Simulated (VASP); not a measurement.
# Cs (Im-3m) in VASP: further runs

Cs is run at these levels: PBEsol; tasks: single point.

All numbers are computed with VASP 6.6.1; they aren't measurements. Logs are shortened: lines on timing, memory, paths and dates and some standing lists are left out, and cuts for length are marked.

## 1. The cell of the first run

The structure is cubic, space group Im-3m (No. 229). The conventional cell has a = 5.130 Å, b = 5.130 Å, c = 5.130 Å, α = 90.00°, β = 90.00°, γ = 90.00°. Cs (site symmetry m-3m) has 14 Cs at 4.44 to 5.13 Å within 5.8 Å.

## 2. Single point, PBEsol

INCAR reads:

```
SYSTEM = Cs
PREC = Accurate ; ENCUT = 500
EDIFF = 1E-6 ; ISMEAR = 0
SIGMA = 0.1 ; LREAL = .FALSE.
LASPH = .TRUE. ; NELM = 120
ALGO = Normal ; ISIF = 2
LWAVE = .FALSE. ; LCHARG = .FALSE.
GGA = PS ; NBANDS = 10
GGA_COMPAT = .FALSE.
```

KPOINTS reads:

```
regular mesh
0
G
  12 12 12
  0 0 0
```

POSCAR reads:

```
Cs
1.0
   -2.5649141211      2.5649141211      2.5649141211
    2.5649141211     -2.5649141211      2.5649141211
    2.5649141211      2.5649141211     -2.5649141211
Cs
1
Direct
    0.0000000000      0.0000000000      0.0000000000
```

Potentials or basis: VASP PAW PBE potentials, release 64 (Cs_sv).

Command:

```sh
cat potpaw_PBE.64/Cs_sv/POTCAR > POTCAR
mpirun -np 1 vasp_std > vasp.out
```

OUTCAR:

```text
SYSTEM = Cs
   PREC = Accurate
   ENCUT = 500
   EDIFF = 1E-6
   ISMEAR = 0
   LREAL = .FALSE.
   LASPH = .TRUE.
   NELM = 120
   ISIF = 2
   GGA = PS

 ion  position               nearest neighbor table
   1  0.000  0.000  0.000-

  LATTYP: Found a body centered cubic cell.
 ALAT       =     5.1298282422

  Lattice vectors:

 A1 = (  -2.5649141211,   2.5649141211,   2.5649141211)
 A2 = (   2.5649141211,  -2.5649141211,   2.5649141211)
 A3 = (   2.5649141211,   2.5649141211,  -2.5649141211)

Analysis of symmetry for initial positions (statically):
=====================================================================
 Subroutine PRICEL returns:
 Original cell was already a primitive cell.

 Routine SETGRP: Setting up the symmetry group for a
 body centered cubic supercell.

 Subroutine GETGRP returns: Found 48 space group operations
 (whereof 48 operations were pure point group operations)
 out of a pool of 48 trial point group operations.

The static configuration has the point symmetry O_h .

Analysis of symmetry for dynamics (positions and initial velocities):
=====================================================================
 Subroutine PRICEL returns:
 Original cell was already a primitive cell.

 Routine SETGRP: Setting up the symmetry group for a
 body centered cubic supercell.

 Subroutine GETGRP returns: Found 48 space group operations
 (whereof 48 operations were pure point group operations)
 out of a pool of 48 trial point group operations.

The dynamic configuration has the point symmetry O_h .

 Subroutine INISYM returns: Found 48 space group operations
 (whereof 48 operations are pure point group operations),
 and found     1 'primitive' translations

----------------------------------------------------------------------------------------

                                     Primitive cell

  volume of cell :      67.4961

  direct lattice vectors                    reciprocal lattice vectors
    -2.564914121  2.564914121  2.564914121     0.000000000  0.194938301  0.194938301
     2.564914121 -2.564914121  2.564914121     0.194938301  0.000000000  0.194938301
     2.564914121  2.564914121 -2.564914121     0.194938301  0.194938301  0.000000000

  length of vectors
     4.442561575  4.442561575  4.442561575     0.275684389  0.275684389  0.275684389

  position of ions in fractional coordinates (direct lattice)
     0.000000000  0.000000000  0.000000000

  ion indices of the primitive-cell ions
   primitive index   ion index
                 1           1

----------------------------------------------------------------------------------------

 KPOINTS: regular mesh

Automatic generation of k-mesh.
 Grid dimensions read from file:
 generate k-points for:   12   12   12

 Generating k-lattice:

  Cartesian coordinates                     Fractional coordinates (reciprocal lattice)
     0.000000000  0.016244858  0.016244858     0.083333333  0.000000000  0.000000000
     0.016244858  0.000000000  0.016244858     0.000000000  0.083333333  0.000000000
     0.016244858  0.016244858  0.000000000     0.000000000  0.000000000  0.083333333

  Length of vectors
     0.022973699  0.022973699  0.022973699

  Shift w.r.t. Gamma in fractional coordinates (k-lattice)
     0.000000000  0.000000000  0.000000000

 Subroutine IBZKPT returns following result:
 ===========================================

 Found     72 irreducible k-points:

 Following reciprocal coordinates:
            Coordinates               Weight
  0.000000  0.000000  0.000000      1.000000
  0.083333  0.000000  0.000000     12.000000
  0.166667  0.000000  0.000000     12.000000
  0.250000  0.000000  0.000000     12.000000
  0.333333  0.000000  0.000000     12.000000
  0.416667  0.000000  0.000000     12.000000
[... 16 lines left out ...]
  0.333333  0.083333  0.083333     24.000000
  0.416667  0.083333  0.083333     12.000000
 [... further k-points ...]
   k-points           NKPTS =     72   k-points in BZ     NKDIM =     72   number of bands    NBANDS=     10
   number of dos      NEDOS =    301   number of ions     NIONS =      1
   total plane-waves  NPLWV =  32768
   dimension x,y,z NGX =    32 NGY =   32 NGZ =   32
   dimension x,y,z NGXF=    64 NGYF=   64 NGZF=   64
   ions per type =               1
   NGX,Y,Z   is equivalent  to a cutoff of  11.97, 11.97, 11.97 a.u.
   NGXF,Y,Z  is equivalent  to a cutoff of  23.95, 23.95, 23.95 a.u.
 SYSTEM =  Cs
   PREC   = accura    normal or accurate (medium, high low for compatibility)
   ISTART =      0    job   : 0-new  1-cont  2-samecut
   ICHARG =      2    charge: 1-file 2-atom 10-const
   ISPIN  =      1    spin polarized calculation?
   LNONCOLLINEAR =      F non collinear calculations
   LSORBIT =      F    spin-orbit coupling
   LASPH  =      T    aspherical Exc in radial PAW
   ENCUT  =  500.0 eV  36.75 Ry    6.06 a.u.   8.10  8.10  8.10*2*pi/ulx,y,z
   NELM   =    120;   NELMIN=  2; NELMDL= -5     # of ELM steps
   EDIFF  = 0.1E-05   stopping-criterion for ELM
   LREAL  =      F    real-space projection
   EDIFFG = 0.1E-04   stopping-criterion for IOM
   NSW    =      0    number of steps for IOM
   IBRION =     -1    ionic relax: 0-MD 1-quasi-New 2-CG
   NFREE  =      0    steps in history (QN), initial steepest desc. (CG)
   ISIF   =      2    stress and relaxation
   ISYM   =      2    0-nonsym 1-usesym 2-fastsym
   POTIM  = 0.5000    time-step for ionic-motion
   TEBEG  =    0.0;   TEEND  =   0.0 temperature during run
   PSTRESS=    0.0 pullay stress
   NELECT =       9.0000    total number of electrons
   NUPDOWN=      -1.0000    fix difference up-down
   EMIN   =  10.00;   EMAX   =-10.00  energy-range for DOS
   EFERMI =   0.00;   METHOD = LEGACY
   ISMEAR =     0;   SIGMA  =   0.10  broadening in eV -4-tet -1-fermi 0-gaus
   EFERMI_NEDOS =   21; number of points for ismear=-14 and -15
   IALGO  =     38    algorithm
   IMIX   =      4    mixing-type and parameters
     AMIX     =   0.40;   BMIX     =  1.00
     AMIX_MAG =   1.60;   BMIX_MAG =  1.00
  volume/ion in A,a.u.               =      67.50       455.49
  Fermi-wavevector in a.u.,A,eV,Ry     =   0.836366  1.580502  9.517377  0.699507
  Thomas-Fermi vector in A             =   1.950078
   LORBIT       =      0    0 simple, 1 ext, 2 COOP (PROOUT), +10 PAW based schemes
   GGA     = PS    functional components
   LHFCALC =     F    Hartree Fock is set to
   AEXX    =    0.0000 exact exchange contribution
   IVDW    =     0    specifies the selected vdW correction
   LEPSILON=     F    determine dielectric tensor
   LRPA    =     F    only Hartree local field effects (RPA)
 non-spin polarized calculation
 Gauss-broadening in eV      SIGMA  =   0.10
  energy-cutoff  :      500.00
  volume of cell :       67.50
 maximum number of plane-waves:      1737
   NGX = 17   NGY = 17   NGZ = 17

 number of electron       9.0000001 magnetization

 Free energy of the ion-electron system (eV)
  ---------------------------------------------------
  ext. energy  EPLUGINS =         0.00000000
  ---------------------------------------------------
  free energy    TOTEN  =        -0.75819355 eV

  energy without entropy =       -0.75129438  energy(sigma->0) =       -0.75474397

 E-fermi :   2.0695     XC(G=0):  -7.0839

 val. band max:        2.0641459217   @ k =  -0.4167   0.5000   0.0833
 cond. band min:       2.0840792443   @ k =   0.3333   0.1667   0.0000
 fundamental gap:      0.0199333225
 Fermi energy:         2.0695443797

 k-point     1 :       0.0000    0.0000    0.0000
  band No.  band energies     occupation
      1     -21.6350      2.00000
      2      -8.1123      2.00000
      3      -8.1123      2.00000
      4      -8.1123      2.00000
      5      -0.1004      2.00000
      6       4.8367      0.00000
      7       4.8367      0.00000
      8       4.8367      0.00000
      9       6.2181      0.00000
     10       6.2181      0.00000

 k-point     2 :       0.0833    0.0000    0.0000
  band No.  band energies     occupation
      1     -21.6302      2.00000
      2      -8.1675      2.00000
      3      -8.1277      2.00000
      4      -8.1130      2.00000
      5       0.0424      2.00000
      6       4.6957      0.00000
      7       4.7393      0.00000
      8       4.9785      0.00000
      9       5.9734      0.00000
     10       6.1818      0.00000

 k-point     3 :       0.1667    0.0000    0.0000
  band No.  band energies     occupation
      1     -21.6173      2.00000
      2      -8.3123      2.00000
      3      -8.1692      2.00000
      4      -8.1149      2.00000
      5       0.4343      2.00000
      6       4.3602      0.00000
      7       4.3747      0.00000
      8       5.3970      0.00000
      9       5.8426      0.00000
     10       6.1369      0.00000

 k-point     4 :       0.2500    0.0000    0.0000
  band No.  band energies     occupation
      1     -21.5994      2.00000
      2      -8.4978      2.00000
      3      -8.2247      2.00000
      4      -8.1176      2.00000
      5       0.9656      2.00000
      6       3.9051      0.00000
      7       4.0286      0.00000
      8       6.0173      0.00000
      9       6.0720      0.00000
     10       6.1811      0.00000
[... 222 lines left out ...]
 k-point    22 :       0.2500    0.0833    0.0833
  band No.  band energies     occupation
      1     -21.5781      2.00000
      2      -8.6738      2.00000
      3      -8.2903      2.00000
      4      -8.1648      2.00000
      5       1.7091      2.00000
      6       3.5361      0.00000
      7       3.5770      0.00000
      8       6.3545      0.00000
      9       6.5839      0.00000
     10       7.3429      0.00000

 k-point    23 :       0.3333    0.0833    0.0833
  band No.  band energies     occupation
      1     -21.5663      2.00000
      2      -8.7590      2.00000
      3      -8.3491      2.00000
      4      -8.1701      2.00000
      5       1.9828      1.78016
      6       3.4422      0.00000
      7       3.6794      0.00000
      8       6.4594      0.00000
      9       6.8666      0.00000
     10       8.0611      0.00000

 k-point    24 :       0.4167    0.0833    0.0833
  band No.  band energies     occupation
      1     -21.5620      2.00000
      2      -8.7889      2.00000
      3      -8.3711      2.00000
      4      -8.1721      2.00000
      5       2.0364      1.36100
      6       3.3972      0.00000
      7       3.8487      0.00000
      8       6.4170      0.00000
      9       7.0615      0.00000
     10       8.0883      0.00000

 [... further k-points ...]

------------------------ aborting loop because EDIFF is reached ----------------------------------------

  FORCE on cell =-STRESS in cart. coord.  units (eV):
  Direction    XX          YY          ZZ          XY          YZ          ZX
  --------------------------------------------------------------------------------------
  -------------------------------------------------------------------------------------
  Total        0.8333369      0.8333369      0.8333369      0.0000000      0.0000000      0.0000000
  in kB       19.7812040     19.7812040     19.7812040      0.0000000      0.0000000      0.0000000
  external PRESSURE =      19.7812040 kB  Pullay stress =       0.0000000 kB

 VOLUME and BASIS-vectors are now :
 -----------------------------------------------------------------------------
  energy-cutoff  :      500.00
  volume of cell :       67.50
      direct lattice vectors                 reciprocal lattice vectors
    -2.564914121  2.564914121  2.564914121     0.000000000  0.194938301  0.194938301
     2.564914121 -2.564914121  2.564914121     0.194938301  0.000000000  0.194938301
     2.564914121  2.564914121 -2.564914121     0.194938301  0.194938301  0.000000000

 POSITION                                       TOTAL-FORCE (eV/Angst)
 -----------------------------------------------------------------------------------
      0.00000      0.00000      0.00000         0.000000      0.000000     -0.000000
 -----------------------------------------------------------------------------------
    total drift:                                0.000000      0.000000      0.000000

  FREE ENERGIE OF THE ION-ELECTRON SYSTEM (eV)
  ---------------------------------------------------
  free  energy   TOTEN  =        -0.7581935532 eV

  energy  without entropy=       -0.7512943848  energy(sigma->0) =       -0.75474397
```

Run time: 31 s. Hardware: 1 thread of Intel Xeon 8481C, shared host; peak memory 0.2 GiB.

What came out:

- Free energy: -0.7582 eV
- Pressure: 2.0 GPa
- Band gap on the k mesh: zero (an odd number of electrons rules out a gap without spin polarisation)

Caveat: the PAW data sets were made with another functional, which shifts forces and pressure a little; spin-orbit coupling is left out, which moves the levels of the heavy elements.

## 3. Single point, PBEsol

This run uses another cell than the first one, of 108.12 Å³/atom.

INCAR reads:

```
SYSTEM = Cs
ALGO = Normal ; EDIFF = 1E-6
ENCUT = 500 ; GGA = PS
GGA_COMPAT = .FALSE. ; ISIF = 2
ISMEAR = 0 ; LASPH = .TRUE.
LCHARG = .TRUE. ; LELF = .TRUE.
LREAL = .FALSE. ; LVHAR = .TRUE.
LWAVE = .FALSE. ; NBANDS = 10
NELM = 120 ; PREC = Accurate
SIGMA = 0.1
```

KPOINTS reads:

```
k-points
0
G
  12 12 12
  0 0 0
```

POSCAR reads:

```
Cs
1.0
   -3.0010801141      3.0010801141      3.0010801141
    3.0010801141     -3.0010801141      3.0010801141
    3.0010801141      3.0010801141     -3.0010801141
Cs
1
Direct
    0.0000000000      0.0000000000      0.0000000000
```

Potentials or basis: VASP PAW PBE potentials, release 64 (Cs_sv).

Command:

```sh
cat potpaw_PBE.64/Cs_sv/POTCAR > POTCAR
mpirun -np 1 vasp_std > vasp.out
```

It took 1.7 min on 1 thread of Intel Xeon 8481C, shared host; peak memory 0.26 GiB.

The run converged. Its results:

```
Free energy            : -0.9438 eV
Pressure               : 0.0 GPa
Band gap on the k mesh : zero (an odd number of electrons rules out a gap without spin polarisation)
```

Levels at points of the mesh, in eV from the Fermi level:
```
           k point  band 1  band 2  band 3  band 4  band 5  band 6  band 7  band 8  band 9
(0.00, 0.00, 0.00)  -23.81  -10.52  -10.52  -10.52   -1.75    2.54    2.54    2.54    3.46
(0.50, 0.00, 0.00)  -23.80  -10.69  -10.57  -10.52    0.01    0.94    1.64    3.30    3.94
(0.50, 0.50, 0.50)  -23.79  -10.64  -10.64  -10.64    0.60    0.60    3.16    3.16    3.16
```

Caveat: the PAW data sets were made with another functional, which shifts forces and pressure a little; spin-orbit coupling is left out, which moves the levels of the heavy elements.

## 4. Single point, PBEsol

This run uses another cell than the first one, of 90.58 Å³/atom.

INCAR reads:

```
PREC = Accurate ; ENCUT = 500
EDIFF = 1E-6 ; ISMEAR = 0
SIGMA = 0.1 ; LREAL = False
LASPH = True ; NELM = 120
ALGO = Normal ; ISIF = 2
LWAVE = False ; LCHARG = False
GGA = PS ; NBANDS = 10
GGA_COMPAT = False
```

KPOINTS reads:

```
regular mesh
0
Gamma
  12 12 12
```

POSCAR reads:

```
Cs
1.0
   -2.8291205984      2.8291205984      2.8291205984
    2.8291205984     -2.8291205984      2.8291205984
    2.8291205984      2.8291205984     -2.8291205984
Cs
1
Direct
    0.0000000000      0.0000000000      0.0000000000
```

Command:

```sh
cat potpaw_PBE.64/Cs_sv/POTCAR > POTCAR
mpirun -np 1 vasp_std > vasp.out
```

Wall time 22 s (1 thread of Intel Xeon 8481C, shared host); peak memory 0.23 GiB.

It converged, with:

* Free energy: -0.9191 eV
* Pressure: 0.5 GPa
* Band gap on the k mesh: zero (an odd number of electrons rules out a gap without spin polarisation)

Levels at points of the mesh, in eV from the Fermi level:
```
           k point  band 1  band 2  band 3  band 4  band 5  band 6  band 7  band 8  band 9
(0.00, 0.00, 0.00)  -23.73  -10.39  -10.39  -10.39   -1.93    2.63    2.63    2.63    3.70
(0.50, 0.00, 0.00)  -23.71  -10.70  -10.49  -10.39   -0.10    1.20    1.59    3.62    4.29
(0.50, 0.50, 0.50)  -23.70  -10.60  -10.60  -10.60    0.41    0.41    3.69    3.69    3.69
```

Caveat: the PAW data sets were made with another functional, which shifts forces and pressure a little; spin-orbit coupling is left out, which moves the levels of the heavy elements.

## 5. Single point, PBEsol

This run uses another cell than the first one, of 111.66 Å³/atom.

INCAR reads:

```
SYSTEM = Cs
PREC = Accurate ; ENCUT = 500
EDIFF = 1E-6 ; ISMEAR = 0
SIGMA = 0.1 ; LREAL = .FALSE.
LASPH = .TRUE. ; NELM = 120
ALGO = Normal ; ISIF = 2
LWAVE = .FALSE. ; LCHARG = .FALSE.
GGA = PS ; NBANDS = 10
GGA_COMPAT = .FALSE.
```

KPOINTS reads:

```
regular mesh
0
G
  4 4 4
  0 0 0
```

POSCAR reads:

```
Cs
1.0
   -3.0335000000      3.0335000000      3.0335000000
    3.0335000000     -3.0335000000      3.0335000000
    3.0335000000      3.0335000000     -3.0335000000
Cs
1
Direct
    0.0000000000      0.0000000000      0.0000000000
```

Command:

```sh
cat potpaw_PBE.64/Cs_sv/POTCAR > POTCAR
mpirun -np 1 vasp_std > vasp.out
```

Wall time 10 s (1 thread of Intel Xeon 8481C, shared host); peak memory 0.22 GiB.

It converged, with:

```
Free energy            : -0.8987 eV
Pressure               : 0.0 GPa
Band gap on the k mesh : zero (an odd number of electrons rules out a gap without spin polarisation)
```

Levels at points of the mesh, in eV from the Fermi level:
```
           k point  band 1  band 2  band 3  band 4  band 5  band 6  band 7  band 8
(0.00, 0.00, 0.00)  -23.84  -10.55  -10.55  -10.55   -1.73    2.51    2.51    2.51
(0.50, 0.00, 0.00)  -23.83  -10.71  -10.60  -10.55    0.01    0.89    1.63    3.24
(0.50, 0.50, 0.50)  -23.82  -10.66  -10.66  -10.66    0.62    0.62    3.07    3.07
```

Caveat: the k points lie up to 0.37 Å⁻¹ apart, too coarse for converged energies and pressures of a metal; the PAW data sets were made with another functional, which shifts forces and pressure a little; spin-orbit coupling is left out, which moves the levels of the heavy elements.

## 6. Summary

```csv
cell,k mesh,gap on the mesh (eV),pressure (GPa)
"a = 4.443 Å, angles 109.5°, 1 atom",12 × 12 × 12,none,2.0
"a = 5.198 Å, angles 109.5°, 1 atom",12 × 12 × 12,none,0.0
"a = 4.900 Å, angles 109.5°, 1 atom",12 × 12 × 12,none,0.5
"a = 5.254 Å, angles 109.5°, 1 atom",4 × 4 × 4,none,0.0
```

Alike in all rows: task single point; level PBEsol; potentials or basis VASP PAW PBE potentials, release 64 (Cs_sv); no spin polarisation; cutoff (eV) 500; smearing gaussian 0.1 eV.

Caveats: some runs use coarse meshes; the PAW data sets were made with another functional, which shifts forces and pressure a little; spin-orbit coupling is left out, which moves the levels of the heavy elements.

Total energies depend on the potentials used, so only differences within one code and one set of settings carry meaning.

The gap in the log of VASP goes by the Fermi energy; the results here count the filled bands.